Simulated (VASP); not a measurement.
# C in VASP: relaxation of cell and atoms with PBE+D3(BJ)

Aim: the relaxation of cell and atoms of C with PBE+D3(BJ).

All numbers are computed with VASP 6.6.1; they aren't measurements. Logs are shortened: lines on timing, memory, paths and dates and some standing lists are left out, and cuts for length are marked.

## Step 1: The cell of the first run

The cell holds a disordered packing, 22 atoms: a = 6.095 Å, b = 5.913 Å, c = 6.011 Å, α = 91.42°, β = 90.32°, γ = 87.66°.

## Step 2: Relaxation of cell and atoms, PBE+D3(BJ)

INCAR

```
SYSTEM = C
ALGO     = Normal         ! electronic algorithm
EDIFF    = 1E-6           ! SCF threshold, eV
EDIFFG   = -0.04          ! ionic threshold
ENCUT    = 600            ! plane-wave cutoff, eV
GGA      = PE             ! functional
IBRION   = 2              ! ionic algorithm
ISIF     = 3              ! what is computed and relaxed
ISMEAR   = 0              ! smearing method
ISYM     = 0            
IVDW     = 12             ! dispersion correction
LASPH    = .True.         ! aspherical terms in the spheres
LCHARG   = .False.        ! write CHGCAR
LREAL    = Auto         
LWAVE    = .False.        ! write WAVECAR
NELM     = 100            ! most SCF steps
NSW      = 45             ! ionic steps
PREC     = Accurate       ! precision mode
SIGMA    = 0.1            ! smearing width, eV
```

KPOINTS

```
k-points
0
Gamma
  4 4 4
  0 0 0
```

POSCAR

```
C
1.0
    6.0937500454      0.1223676949     -0.0131698564
    0.1223101860      5.9114849971     -0.0715251163
   -0.0194447855     -0.0758102080      6.0108930779
C
22
Direct
    0.8005003307      0.4991109237      0.0081613722
    0.0647434743      0.6963066155      0.3536183492
    0.9710690644      0.7959919501      0.5685017251
    0.3664165790      0.4196985746      0.2124115846
    0.4652722804      0.1888074140      0.2547956620
    0.8074596725      0.2282527144      0.0056630004
    0.2046188775      0.3577106725      0.5850999218
    0.4284249237      0.6437220591      0.3255134215
    0.8447530230      0.6621593890      0.2121643002
    0.2895858350      0.0487617107      0.3332759107
    0.2848652547      0.4368657687      0.9957919180
    0.0198132565      0.0054882454      0.6583920392
    0.7629953948      0.6892303024      0.6181691630
    0.2322243690      0.5062148139      0.4052085599
    0.1611811124      0.1388183553      0.5208074141
    0.7489132078      0.5923509765      0.8138651578
    0.9086181298      0.1089436031      0.8453333751
    0.2623472284      0.8244361575      0.2813796233
    0.6515951493      0.7052707490      0.3924885437
    0.7253174022      0.8795787464      0.2350231630
    0.6685458173      0.0993004924      0.1730681247
    0.2313962903      0.4223734380      0.8019528136
```

Potentials or basis: VASP PAW PBE potentials, release 64 (C).

The run is started by

```
cat potpaw_PBE.64/C/POTCAR > POTCAR
mpirun -np 1 vasp_std > vasp.out
```

OUTCAR:

```text
SYSTEM = C
   EDIFF = 1E-6
   EDIFFG = -0.04
   ENCUT = 600
   GGA = PE
   IBRION = 2
   ISIF = 3
   ISMEAR = 0
   ISYM = 0
   IVDW = 12
   LASPH = .True.
   LREAL = Auto
   NELM = 100
   NSW = 45
   PREC = Accurate
 IVDW          = 12

 ion  position               nearest neighbor table
   1  0.801  0.499  0.008-  16 1.33   9 1.57   6 1.60
   2  0.065  0.696  0.354-   3 1.51  18 1.52  14 1.52   9 1.60
   3  0.971  0.796  0.569-  12 1.38  13 1.47   2 1.51
   4  0.366  0.420  0.212-  11 1.40  14 1.49   5 1.50   8 1.53
   5  0.465  0.189  0.255-  21 1.41  10 1.47   4 1.50
   6  0.807  0.228  0.006-  17 1.32  21 1.55   1 1.60
   7  0.205  0.358  0.585-  22 1.36  15 1.38  14 1.42
   8  0.428  0.644  0.326-  18 1.47  19 1.47   4 1.53  14 1.56
   9  0.845  0.662  0.212-  20 1.46   1 1.57   2 1.60  19 1.61
  10  0.290  0.049  0.333-  18 1.37  15 1.45   5 1.47
  11  0.285  0.437  0.996-  22 1.21   4 1.40
  12  0.020  0.005  0.658-   3 1.38  17 1.43  15 1.46
  13  0.763  0.689  0.618-  16 1.33   3 1.47  19 1.52
  14  0.232  0.506  0.405-   7 1.42   4 1.49   2 1.52   8 1.56  18 2.06
  15  0.161  0.139  0.521-   7 1.38  10 1.45  12 1.46
  16  0.749  0.592  0.814-  13 1.33   1 1.33
  17  0.909  0.109  0.845-   6 1.32  12 1.43
  18  0.262  0.824  0.281-  10 1.37   8 1.47   2 1.52  14 2.06
  19  0.652  0.705  0.392-   8 1.47  20 1.50  13 1.52   9 1.61
  20  0.725  0.880  0.235-  21 1.39   9 1.46  19 1.50
  21  0.669  0.099  0.173-  20 1.39   5 1.41   6 1.55
  22  0.231  0.422  0.802-  11 1.21   7 1.36

IMPORTANT INFORMATION: All symmetrisations will be switched off!
NOSYMM: (Re-)initialisation of all symmetry stuff for point group C_1.

----------------------------------------------------------------------------------------

                                     Primitive cell

  volume of cell :     216.4068

  direct lattice vectors                    reciprocal lattice vectors
     6.093750045  0.122367695 -0.013169856     0.164171709 -0.003390848  0.000488317
     0.122310186  5.911484997 -0.071525116    -0.003394258  0.169258156  0.002123727
    -0.019444785 -0.075810208  6.010893078     0.000319311  0.002006616  0.166390970

  length of vectors
     6.094992774  5.913182772  6.011402572     0.164207449  0.169305507  0.166403376

  position of ions in fractional coordinates (direct lattice)
     0.800500331  0.499110924  0.008161372
     0.064743474  0.696306615  0.353618349
     0.971069064  0.795991950  0.568501725
     0.366416579  0.419698575  0.212411585
     0.465272280  0.188807414  0.254795662
     0.807459673  0.228252714  0.005663000
[... 14 lines left out ...]
     0.668545817  0.099300492  0.173068125
     0.231396290  0.422373438  0.801952814

  ion indices of the primitive-cell ions
   primitive index   ion index
                 1           1
                 2           2
                 3           3
                 4           4
                 5           5
                 6           6
[... 14 lines left out ...]
                21          21
                22          22

----------------------------------------------------------------------------------------

 KPOINTS: k-points

Automatic generation of k-mesh.
 Grid dimensions read from file:
 generate k-points for:    4    4    4

 Generating k-lattice:

  Cartesian coordinates                     Fractional coordinates (reciprocal lattice)
     0.041042927 -0.000847712  0.000122079     0.250000000 -0.000000000  0.000000000
    -0.000848565  0.042314539  0.000530932    -0.000000000  0.250000000  0.000000000
     0.000079828  0.000501654  0.041597743    -0.000000000 -0.000000000  0.250000000

  Length of vectors
     0.041051862  0.042326377  0.041600844

  Shift w.r.t. Gamma in fractional coordinates (k-lattice)
     0.000000000  0.000000000  0.000000000

 Subroutine IBZKPT returns following result:
 ===========================================

 Found     36 irreducible k-points:

 Following reciprocal coordinates:
            Coordinates               Weight
  0.000000  0.000000  0.000000      1.000000
  0.250000 -0.000000  0.000000      2.000000
  0.500000 -0.000000  0.000000      1.000000
 -0.000000  0.250000  0.000000      2.000000
  0.250000  0.250000  0.000000      2.000000
  0.500000  0.250000  0.000000      2.000000
[... 16 lines left out ...]
  0.000000 -0.250000  0.250000      2.000000
  0.250000 -0.250000  0.250000      2.000000
 [... further k-points ...]
   k-points           NKPTS =     36   k-points in BZ     NKDIM =     36   number of bands    NBANDS=     56
   number of dos      NEDOS =    301   number of ions     NIONS =     22
   total plane-waves  NPLWV = 115200
   dimension x,y,z NGX =    50 NGY =   48 NGZ =   48
   dimension x,y,z NGXF=   100 NGYF=   96 NGZF=   96
   ions per type =              22
   NGX,Y,Z   is equivalent  to a cutoff of  13.64, 13.49, 13.27 a.u.
   NGXF,Y,Z  is equivalent  to a cutoff of  27.28, 26.99, 26.55 a.u.
 SYSTEM =  C
   PREC   = accura    normal or accurate (medium, high low for compatibility)
   ISTART =      0    job   : 0-new  1-cont  2-samecut
   ICHARG =      2    charge: 1-file 2-atom 10-const
   ISPIN  =      1    spin polarized calculation?
   LNONCOLLINEAR =      F non collinear calculations
   LSORBIT =      F    spin-orbit coupling
   LASPH  =      T    aspherical Exc in radial PAW
   ENCUT  =  600.0 eV  44.10 Ry    6.64 a.u.  12.17 11.81 12.01*2*pi/ulx,y,z
   NELM   =    100;   NELMIN=  2; NELMDL= -5     # of ELM steps
   EDIFF  = 0.1E-05   stopping-criterion for ELM
   LREAL  =      T    real-space projection
   EDIFFG = -.4E-01   stopping-criterion for IOM
   NSW    =     45    number of steps for IOM
   IBRION =      2    ionic relax: 0-MD 1-quasi-New 2-CG
   NFREE  =      1    steps in history (QN), initial steepest desc. (CG)
   ISIF   =      3    stress and relaxation
   ISYM   =      0    0-nonsym 1-usesym 2-fastsym
   POTIM  = 0.5000    time-step for ionic-motion
   TEBEG  =    0.0;   TEEND  =   0.0 temperature during run
   PSTRESS=    0.0 pullay stress
   NELECT =      88.0000    total number of electrons
   NUPDOWN=      -1.0000    fix difference up-down
   EMIN   =  10.00;   EMAX   =-10.00  energy-range for DOS
   EFERMI =   0.00;   METHOD = LEGACY
   ISMEAR =     0;   SIGMA  =   0.10  broadening in eV -4-tet -1-fermi 0-gaus
   EFERMI_NEDOS =   21; number of points for ismear=-14 and -15
   IALGO  =     38    algorithm
   IMIX   =      4    mixing-type and parameters
     AMIX     =   0.40;   BMIX     =  1.00
     AMIX_MAG =   1.60;   BMIX_MAG =  1.00
  volume/ion in A,a.u.               =       9.84        66.38
  Fermi-wavevector in a.u.,A,eV,Ry     =   1.212864  2.291980 20.014697  1.471039
  Thomas-Fermi vector in A             =   2.348334
   LORBIT       =      0    0 simple, 1 ext, 2 COOP (PROOUT), +10 PAW based schemes
   GGA     = PE    functional components
   LHFCALC =     F    Hartree Fock is set to
   AEXX    =    0.0000 exact exchange contribution
   IVDW    =    12    specifies the selected vdW correction
   LEPSILON=     F    determine dielectric tensor
   LRPA    =     F    only Hartree local field effects (RPA)
 conjugate gradient relaxation of ions
 non-spin polarized calculation
 Gauss-broadening in eV      SIGMA  =   0.10
  energy-cutoff  :      600.00
  volume of cell :      216.41
 maximum number of plane-waves:      7240
 NGX is ok and might be reduce to    50

--------------------------------------- Ionic step        1  -------------------------------------------

 number of electron      87.9999999 magnetization

 Free energy of the ion-electron system (eV)
  ---------------------------------------------------
  ext. energy  EPLUGINS =         0.00000000
  ---------------------------------------------------
  free energy    TOTEN  =      -183.06989099 eV

  energy without entropy =     -183.05096052  energy(sigma->0) =     -183.06042576

------------------------ aborting loop because EDIFF is reached ----------------------------------------

 Edisp (eV)   -2.98545

 E8    (eV) :    -0.8535

  FORCE on cell =-STRESS in cart. coord.  units (eV):
  Direction    XX          YY          ZZ          XY          YZ          ZX
  --------------------------------------------------------------------------------------
  -------------------------------------------------------------------------------------
  Total      -0.01259    -0.28632    -0.11442    -0.43927    -0.17524    -0.09657
  in kB      -0.09322    -2.11977    -0.84712    -3.25212    -1.29737    -0.71493
  external pressure =       -1.02 kB  Pullay stress =        0.00 kB
[... 157 lines left out ...]
  FREE ENERGIE OF THE ION-ELECTRON SYSTEM (eV)
  ---------------------------------------------------
  free  energy   TOTEN  =      -186.0586358232 eV

  energy  without entropy=     -186.0398380719  energy(sigma->0) =     -186.04923695

[... ionic steps 4 to 17 ...]

--------------------------------------- Ionic step       18  -------------------------------------------

 number of electron      87.9999998 magnetization

------------------------ aborting loop because EDIFF is reached ----------------------------------------

 Edisp (eV)   -2.99290

 E8    (eV) :    -0.8557
[... 109 lines left out ...]
  energy  without entropy=     -186.0472023138  energy(sigma->0) =     -186.05638211

--------------------------------------- Ionic step       20  -------------------------------------------

 number of electron      87.9999998 magnetization

 Free energy of the ion-electron system (eV)
  ---------------------------------------------------
  ext. energy  EPLUGINS =         0.00000000
  ---------------------------------------------------
  free energy    TOTEN  =      -183.07264860 eV

  energy without entropy =     -183.05426525  energy(sigma->0) =     -183.06345693

 E-fermi :   3.7702     XC(G=0):  -9.6739

 val. band max:        3.7608821229   @ k =   0.2500   0.2500   0.2500
 cond. band min:       3.7748035461   @ k =   0.5000  -0.0000   0.0000
 fundamental gap:      0.0139214232
 Fermi energy:         3.7702355516

 k-point     1 :       0.0000    0.0000    0.0000
  band No.  band energies     occupation
      1     -16.7964      2.00000
      2     -15.1585      2.00000
      3     -13.9967      2.00000
      4     -13.4908      2.00000
      5     -12.7277      2.00000
      6     -12.4928      2.00000
[... 1405 lines left out ...]
     55       9.3744      0.00000
     56       9.5275      0.00000

 [... further k-points ...]

------------------------ aborting loop because EDIFF is reached ----------------------------------------

 Edisp (eV)   -2.99307

 E8    (eV) :    -0.8557

  FORCE on cell =-STRESS in cart. coord.  units (eV):
  Direction    XX          YY          ZZ          XY          YZ          ZX
  --------------------------------------------------------------------------------------
  -------------------------------------------------------------------------------------
  Total       0.02218     0.05509     0.03896    -0.05339    -0.03443    -0.00541
  in kB       0.16461     0.40885     0.28914    -0.39624    -0.25553    -0.04012
  external pressure =        0.29 kB  Pullay stress =        0.00 kB
[... 37 lines left out ...]
  FREE ENERGIE OF THE ION-ELECTRON SYSTEM (eV)
  ---------------------------------------------------
  free  energy   TOTEN  =      -186.0657193034 eV

  energy  without entropy=     -186.0473359493  energy(sigma->0) =     -186.05652763

 reached required accuracy - stopping structural energy minimisation
```

Wall time 1.7 h (1 thread of Intel Xeon Platinum 8259CL at 2.50GHz (Skylake/Cascade Lake), shared host); peak memory 0.55 GiB.

Results:

```
Free energy                           : -186.0657 eV
Relaxed volume                        : 9.81 Å³/atom
Relaxed cell                          : a = 6.091 Å, b = 5.909 Å, c = 6.005 Å, α = 91.43°, β = 90.39°, γ = 87.72°
Space group after relaxing (to 0.1 Å) : P1 (No. 1)
Energy gained by relaxing             : 0.5 meV/atom
Ionic steps                           : 20
Pressure after relaxing               : 0.0 GPa
Largest force after relaxing          : 0.027 eV/Å
Band gap on the k mesh                : zero (bands 44 and 45 overlap by 0.02 eV)
Dispersion energy per atom            : -0.136 eV
```

Forces on the atoms (eV/Å):
```
C    0.008 -0.008  0.002
C   -0.015  0.001  0.012
C   -0.011 -0.007 -0.006
C   -0.012  0.015  0.003
C    0.008 -0.019 -0.017
C    0.007  0.003  0.007
C   -0.007  0.007 -0.018
C   -0.004 -0.002  0.006
C    0.000  0.015 -0.004
C    0.014 -0.012  0.002
C   -0.012  0.005  0.006
C    0.015 -0.006  0.011
C   -0.010 -0.013  0.006
C    0.004 -0.017 -0.002
C    0.013  0.008 -0.001
C    0.012 -0.010 -0.006
C    0.003  0.019  0.000
C    0.006 -0.005 -0.002
C    0.004  0.006  0.007
C   -0.020  0.012 -0.001
C    0.013  0.010  0.000
C   -0.016 -0.003 -0.006
```

Step by step:
```tsv
step	energy change (eV)	largest force (eV/Å)	pressure (GPa)	volume (Å³)
1	0.0000	0.2300	-0.10	216.41
2	0.0045	0.5002	-0.08	216.21
3	-0.0033	0.1562	-0.10	216.33
4	-0.0021	0.8984	0.18	216.07
5	-0.0050	0.3036	0.02	216.22
6	-0.0062	0.2328	0.02	216.11
7	-0.0063	0.1482	0.02	216.13
8	-0.0075	0.0715	0.02	216.09
9	-0.0078	0.1006	0.03	216.05
10	-0.0086	0.0663	0.01	216.04
11	-0.0088	0.1017	0.00	216.03
12	-0.0093	0.0944	-0.05	216.01
13	-0.0093	0.1108	-0.06	216.01
14	-0.0097	0.1099	-0.03	215.97
15	-0.0097	0.1228	-0.03	215.97
16	-0.0100	0.0824	-0.01	215.92
17	-0.0100	0.0790	-0.01	215.92
18	-0.0102	0.0429	0.02	215.90
19	-0.0102	0.0495	0.04	215.87
20	-0.0104	0.0266	0.03	215.88
```

Final structure:
```
CELL_PARAMETERS angstrom
6.08969 0.11912 -0.01694
0.11921 5.90722 -0.07224
-0.02311 -0.07648 6.00442
ATOMIC_POSITIONS crystal
C 0.79862 0.49999 0.00820
C 0.06427 0.69696 0.35366
C 0.97174 0.79560 0.57002
C 0.36751 0.41904 0.21145
C 0.46555 0.18839 0.25422
C 0.80753 0.22843 0.00592
C 0.20358 0.35746 0.58454
C 0.42864 0.64336 0.32440
C 0.84484 0.66156 0.21197
C 0.28999 0.04857 0.33315
C 0.28609 0.43592 0.99476
C 0.02247 0.00430 0.66094
C 0.76239 0.69031 0.61854
C 0.23298 0.50614 0.40505
C 0.16199 0.13838 0.52150
C 0.74541 0.59522 0.81513
C 0.91231 0.10859 0.84794
C 0.26158 0.82456 0.28006
C 0.65142 0.70560 0.39173
C 0.72529 0.87897 0.23312
C 0.66933 0.09945 0.17218
C 0.22711 0.42260 0.80220
```
